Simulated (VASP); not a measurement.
# Na2Hf2Cd (P-6m2) in VASP: notebook

Na2Hf2Cd is run at these levels: PBE; tasks: single point, relaxation of cell and atoms.

Everything below comes from runs of VASP 6.6.1. Logs are shortened: lines on timing, memory, paths and dates and some standing lists are left out, and cuts for length are marked.

## 1. The cell of the first run

The structure is hexagonal, space group P-6m2 (No. 187). The conventional cell has a = 4.802 Å, b = 4.802 Å, c = 8.631 Å, α = 90.00°, β = 90.00°, γ = 120.00°. Na (site symmetry -6m2) has 6 Hf at 3.08 Å within 4.1 Å. Within 3.7 Å of Na (site symmetry -6m2) lie 3 Cd at 2.77 Å and 2 Hf at 2.97 Å. Hf (site symmetry 3m) has 1 Hf at 2.69 Å and 4 Na at 2.97 to 3.08 Å within 3.5 Å. Cd (site symmetry -6m2) has 3 Na at 2.77 Å within 3.7 Å.

The cell was generated, and may not be a known phase.

## 2. Single point, PBE

The input, INCAR:

```
PREC = Accurate
ENCUT = 500
EDIFF = 1E-6
ISMEAR = 0
SIGMA = 0.2
LREAL = F
LASPH = T
NELM = 120
ALGO = Normal
ISIF = 2
LWAVE = F
LCHARG = F
GGA = PE
NBANDS = 31
GGA_COMPAT = F
```

The input, KPOINTS:

```
regular mesh
0
Gamma
  4 4 2
```

The input, POSCAR:

```
Na2Hf2Cd
1.0
    4.8016370375      0.0000000000      0.0000000000
   -2.4008185188      4.1583396542      0.0000000000
    0.0000000000      0.0000000000      8.6314969777
Na Hf Cd
2 2 1
Direct
    0.3333333333      0.6666666667      0.5000000000
    0.6666666667      0.3333333333      0.0000000000
    0.6666666667      0.3333333333      0.3442945636
    0.6666666667      0.3333333333      0.6557054364
    0.0000000000      0.0000000000      0.0000000000
```

Potentials or basis: VASP PAW PBE potentials, release 64 (Na_pv, Hf_pv, Cd).

Started as:

```sh
$ cat potpaw_PBE.64/Na_pv/POTCAR potpaw_PBE.64/Hf_pv/POTCAR potpaw_PBE.64/Cd/POTCAR > POTCAR
$ mpirun -np 1 vasp_std > vasp.out
```

OUTCAR:

```text
PREC = Accurate
   ENCUT = 500
   EDIFF = 1E-6
   ISMEAR = 0
   LREAL = F
   LASPH = T
   NELM = 120
   ISIF = 2
   GGA = PE

 ion  position               nearest neighbor table
   1  0.333  0.667  0.500-   3 3.08   4 3.08   3 3.08   4 3.08   3 3.08   4 3.08
   2  0.667  0.333  0.000-   5 2.77   5 2.77   5 2.77   3 2.97   4 2.97
   3  0.667  0.333  0.344-   4 2.69   2 2.97   1 3.08   1 3.08   1 3.08
   4  0.667  0.333  0.656-   3 2.69   2 2.97   1 3.08   1 3.08   1 3.08
   5  0.000  0.000  0.000-   2 2.77   2 2.77   2 2.77

  LATTYP: Found a hexagonal cell.
 ALAT       =     4.8016370375
 C/A-ratio  =     1.7976154612

  Lattice vectors:

 A1 = (   4.8016370375,   0.0000000000,   0.0000000000)
 A2 = (  -2.4008185188,   4.1583396542,   0.0000000000)
 A3 = (   0.0000000000,   0.0000000000,   8.6314969777)

Analysis of symmetry for initial positions (statically):
=====================================================================
 Subroutine PRICEL returns:
 Original cell was already a primitive cell.

 Routine SETGRP: Setting up the symmetry group for a
 hexagonal supercell.

 Subroutine GETGRP returns: Found 12 space group operations
 (whereof 12 operations were pure point group operations)
 out of a pool of 24 trial point group operations.

The static configuration has the point symmetry D_3h.

Analysis of symmetry for dynamics (positions and initial velocities):
=====================================================================
 Subroutine PRICEL returns:
 Original cell was already a primitive cell.

 Routine SETGRP: Setting up the symmetry group for a
 hexagonal supercell.

 Subroutine GETGRP returns: Found 12 space group operations
 (whereof 12 operations were pure point group operations)
 out of a pool of 24 trial point group operations.

The dynamic configuration has the point symmetry D_3h.

 Subroutine INISYM returns: Found 12 space group operations
 (whereof 12 operations are pure point group operations),
 and found     1 'primitive' translations

----------------------------------------------------------------------------------------

                                     Primitive cell

  volume of cell :     172.3437

  direct lattice vectors                    reciprocal lattice vectors
     4.801637037  0.000000000  0.000000000     0.208262306  0.120240298  0.000000000
    -2.400818519  4.158339654  0.000000000     0.000000000  0.240480596  0.000000000
     0.000000000  0.000000000  8.631496978     0.000000000  0.000000000  0.115854759

  length of vectors
     4.801637037  4.801637038  8.631496978     0.240480596  0.240480596  0.115854759

  position of ions in fractional coordinates (direct lattice)
     0.333333333  0.666666667  0.500000000
     0.666666667  0.333333333  0.000000000
     0.666666667  0.333333333  0.344294564
     0.666666667  0.333333333  0.655705436
     0.000000000  0.000000000  0.000000000

  ion indices of the primitive-cell ions
   primitive index   ion index
                 1           1
                 2           2
                 3           3
                 4           4
                 5           5

----------------------------------------------------------------------------------------

 KPOINTS: regular mesh

Automatic generation of k-mesh.
 Grid dimensions read from file:
 generate k-points for:    4    4    2

 Generating k-lattice:

  Cartesian coordinates                     Fractional coordinates (reciprocal lattice)
     0.052065576  0.030060075  0.000000000     0.250000000  0.000000000  0.000000000
     0.000000000  0.060120149  0.000000000     0.000000000  0.250000000  0.000000000
     0.000000000  0.000000000  0.057927379     0.000000000  0.000000000  0.500000000

  Length of vectors
     0.060120149  0.060120149  0.057927379

  Shift w.r.t. Gamma in fractional coordinates (k-lattice)
     0.000000000  0.000000000  0.000000000

 Subroutine IBZKPT returns following result:
 ===========================================

 Found      8 irreducible k-points:

 Following reciprocal coordinates:
            Coordinates               Weight
  0.000000  0.000000  0.000000      1.000000
  0.250000 -0.000000  0.000000      6.000000
  0.500000 -0.000000  0.000000      3.000000
  0.250000  0.250000  0.000000      6.000000
  0.000000  0.000000  0.500000      1.000000
  0.250000 -0.000000  0.500000      6.000000
  0.500000 -0.000000  0.500000      3.000000
  0.250000  0.250000  0.500000      6.000000
   k-points           NKPTS =      8   k-points in BZ     NKDIM =      8   number of bands    NBANDS=     31
   number of dos      NEDOS =    301   number of ions     NIONS =      5
   total plane-waves  NPLWV =  82944
   dimension x,y,z NGX =    36 NGY =   36 NGZ =   64
   dimension x,y,z NGXF=    72 NGYF=   72 NGZF=  128
   ions per type =               2   2   1
   NGX,Y,Z   is equivalent  to a cutoff of  12.46, 12.46, 12.33 a.u.
   NGXF,Y,Z  is equivalent  to a cutoff of  24.93, 24.93, 24.65 a.u.
 SYSTEM =  unknown system
   PREC   = accura    normal or accurate (medium, high low for compatibility)
   ISTART =      0    job   : 0-new  1-cont  2-samecut
   ICHARG =      2    charge: 1-file 2-atom 10-const
   ISPIN  =      1    spin polarized calculation?
   LNONCOLLINEAR =      F non collinear calculations
   LSORBIT =      F    spin-orbit coupling
   LASPH  =      T    aspherical Exc in radial PAW
   ENCUT  =  500.0 eV  36.75 Ry    6.06 a.u.   8.75  8.75 15.74*2*pi/ulx,y,z
   NELM   =    120;   NELMIN=  2; NELMDL= -5     # of ELM steps
   EDIFF  = 0.1E-05   stopping-criterion for ELM
   LREAL  =      F    real-space projection
   EDIFFG = 0.1E-04   stopping-criterion for IOM
   NSW    =      0    number of steps for IOM
   IBRION =     -1    ionic relax: 0-MD 1-quasi-New 2-CG
   NFREE  =      0    steps in history (QN), initial steepest desc. (CG)
   ISIF   =      2    stress and relaxation
   ISYM   =      2    0-nonsym 1-usesym 2-fastsym
   POTIM  = 0.5000    time-step for ionic-motion
   TEBEG  =    0.0;   TEEND  =   0.0 temperature during run
   PSTRESS=    0.0 pullay stress
   NELECT =      46.0000    total number of electrons
   NUPDOWN=      -1.0000    fix difference up-down
   EMIN   =  10.00;   EMAX   =-10.00  energy-range for DOS
   EFERMI =   0.00;   METHOD = LEGACY
   ISMEAR =     0;   SIGMA  =   0.20  broadening in eV -4-tet -1-fermi 0-gaus
   EFERMI_NEDOS =   21; number of points for ismear=-14 and -15
   IALGO  =     38    algorithm
   IMIX   =      4    mixing-type and parameters
     AMIX     =   0.40;   BMIX     =  1.00
     AMIX_MAG =   1.60;   BMIX_MAG =  1.00
  volume/ion in A,a.u.               =      34.47       232.61
  Fermi-wavevector in a.u.,A,eV,Ry     =   1.054053  1.991871 15.116440  1.111027
  Thomas-Fermi vector in A             =   2.189198
   LORBIT       =      0    0 simple, 1 ext, 2 COOP (PROOUT), +10 PAW based schemes
   GGA     = PE    functional components
   LHFCALC =     F    Hartree Fock is set to
   AEXX    =    0.0000 exact exchange contribution
   IVDW    =     0    specifies the selected vdW correction
   LEPSILON=     F    determine dielectric tensor
   LRPA    =     F    only Hartree local field effects (RPA)
 non-spin polarized calculation
 Gauss-broadening in eV      SIGMA  =   0.20
  energy-cutoff  :      500.00
  volume of cell :      172.34
 maximum number of plane-waves:      4392
 NGX is ok and might be reduce to    36

 number of electron      45.9999995 magnetization

 Free energy of the ion-electron system (eV)
  ---------------------------------------------------
  ext. energy  EPLUGINS =         0.00000000
  ---------------------------------------------------
  free energy    TOTEN  =       -15.12834267 eV

  energy without entropy =      -14.92160322  energy(sigma->0) =      -15.02497295

 E-fermi :   0.8494     XC(G=0):  -8.0982

 val. band max:        0.8055650046   @ k =   0.5000  -0.0000   0.0000
 cond. band min:       0.8547620168   @ k =   0.2500  -0.0000   0.5000
 fundamental gap:      0.0491970123
 Fermi energy:         0.8493653718

 k-point     1 :       0.0000    0.0000    0.0000
  band No.  band energies     occupation
      1     -30.7285      2.00000
      2     -30.7285      2.00000
      3     -30.6453      2.00000
      4     -30.6287      2.00000
      5     -30.6287      2.00000
      6     -29.8293      2.00000
[... 23 lines left out ...]
     30       3.5572      0.00000
     31       4.4916      0.00000

 k-point     2 :       0.2500   -0.0000    0.0000
  band No.  band energies     occupation
      1     -30.7304      2.00000
      2     -30.7292      2.00000
      3     -30.6453      2.00000
      4     -30.6307      2.00000
      5     -30.6292      2.00000
      6     -29.8291      2.00000
[... 23 lines left out ...]
     30       3.0960      0.00000
     31       3.4632      0.00000

 k-point     3 :       0.5000   -0.0000    0.0000
  band No.  band energies     occupation
      1     -30.7322      2.00000
      2     -30.7299      2.00000
      3     -30.6453      2.00000
      4     -30.6327      2.00000
      5     -30.6297      2.00000
      6     -29.8290      2.00000
[... 23 lines left out ...]
     30       2.9579      0.00000
     31       3.0057      0.00000

 k-point     4 :       0.2500    0.2500    0.0000
  band No.  band energies     occupation
      1     -30.7318      2.00000
      2     -30.7304      2.00000
      3     -30.6453      2.00000
      4     -30.6320      2.00000
      5     -30.6304      2.00000
      6     -29.8290      2.00000
[... 23 lines left out ...]
     30       2.8364      0.00000
     31       3.1834      0.00000

 k-point     5 :       0.0000    0.0000    0.5000
  band No.  band energies     occupation
      1     -30.7285      2.00000
      2     -30.7285      2.00000
      3     -30.6466      2.00000
      4     -30.6287      2.00000
      5     -30.6287      2.00000
      6     -29.8276      2.00000
[... 23 lines left out ...]
     30       3.2398      0.00000
     31       3.8496      0.00000

 k-point     6 :       0.2500   -0.0000    0.5000
  band No.  band energies     occupation
      1     -30.7304      2.00000
      2     -30.7292      2.00000
      3     -30.6466      2.00000
      4     -30.6307      2.00000
      5     -30.6292      2.00000
      6     -29.8274      2.00000
[... 23 lines left out ...]
     30       2.9485      0.00000
     31       3.7902      0.00000

 k-point     7 :       0.5000   -0.0000    0.5000
  band No.  band energies     occupation
      1     -30.7322      2.00000
      2     -30.7299      2.00000
      3     -30.6466      2.00000
      4     -30.6328      2.00000
      5     -30.6297      2.00000
      6     -29.8273      2.00000
[... 23 lines left out ...]
     30       2.9992      0.00000
     31       3.2793      0.00000

 k-point     8 :       0.2500    0.2500    0.5000
  band No.  band energies     occupation
      1     -30.7318      2.00000
      2     -30.7304      2.00000
      3     -30.6466      2.00000
      4     -30.6320      2.00000
      5     -30.6305      2.00000
      6     -29.8273      2.00000
[... 23 lines left out ...]
     30       2.9622      0.00000
     31       3.7762      0.00000

------------------------ aborting loop because EDIFF is reached ----------------------------------------

  FORCE on cell =-STRESS in cart. coord.  units (eV):
  Direction    XX          YY          ZZ          XY          YZ          ZX
  --------------------------------------------------------------------------------------
  -------------------------------------------------------------------------------------
  Total        0.7087357      0.7087357      0.6420100     -0.0000000      0.0000000      0.0000000
  in kB        6.5886962      6.5886962      5.9683865     -0.0000000      0.0000000      0.0000000
  external PRESSURE =       6.3819263 kB  Pullay stress =       0.0000000 kB

 VOLUME and BASIS-vectors are now :
 -----------------------------------------------------------------------------
  energy-cutoff  :      500.00
  volume of cell :      172.34
      direct lattice vectors                 reciprocal lattice vectors
     4.801637037  0.000000000  0.000000000     0.208262306  0.120240298  0.000000000
    -2.400818519  4.158339654  0.000000000     0.000000000  0.240480596  0.000000000
     0.000000000  0.000000000  8.631496978     0.000000000  0.000000000  0.115854759

 POSITION                                       TOTAL-FORCE (eV/Angst)
 -----------------------------------------------------------------------------------
     -0.00000      2.77223      4.31575        -0.000000      0.000000      0.000000
      2.40082      1.38611      0.00000         0.000000     -0.000000      0.000000
      2.40082      1.38611      2.97178         0.000000      0.000000      0.044869
      2.40082      1.38611      5.65972         0.000000      0.000000     -0.044869
      0.00000      0.00000      0.00000        -0.000000      0.000000      0.000000
 -----------------------------------------------------------------------------------
    total drift:                               -0.000000      0.000000      0.000000

  FREE ENERGIE OF THE ION-ELECTRON SYSTEM (eV)
  ---------------------------------------------------
  free  energy   TOTEN  =       -15.1283426749 eV

  energy  without entropy=      -14.9216032168  energy(sigma->0) =      -15.02497295
```

It took 69 s on 1 thread of Intel Xeon 8481C, shared host; peak memory 0.28 GiB.

What came out:

| Property | Result |
| --- | --- |
| Free energy | -15.1283 eV |
| Pressure | 0.6 GPa |
| Largest force | 0.045 eV/Å |
| Band gap on the k mesh | zero (bands 23 and 24 overlap by 0.14 eV) |

Forces in eV/Å, atoms in the order of the input:
```
Na   0.000  0.000  0.000
Na   0.000  0.000  0.000
Hf   0.000  0.000  0.045
Hf   0.000  0.000 -0.045
Cd   0.000  0.000  0.000
```

Levels at points of the mesh, in eV from the Fermi level:
```csv
k point,band 21,band 22,band 23,band 24,band 25,band 26
"(0.00, 0.00, 0.00)",-0.22,0.04,0.04,0.43,0.43,1.34
"(0.50, 0.00, 0.00)",-0.49,-0.43,-0.15,-0.04,0.17,1.21
"(0.00, 0.00, 0.50)",-0.27,0.08,0.08,0.46,0.46,0.73
"(0.50, 0.00, 0.50)",-1.04,-0.28,-0.18,-0.06,0.77,1.16
```

Caveat: the k points lie up to 0.38 Å⁻¹ apart; spin-orbit coupling is left out, which moves the levels of the heavy elements.

(Part 1 of 2 ends here.)

The gap in the log of VASP goes by the Fermi energy; the results here count the filled bands.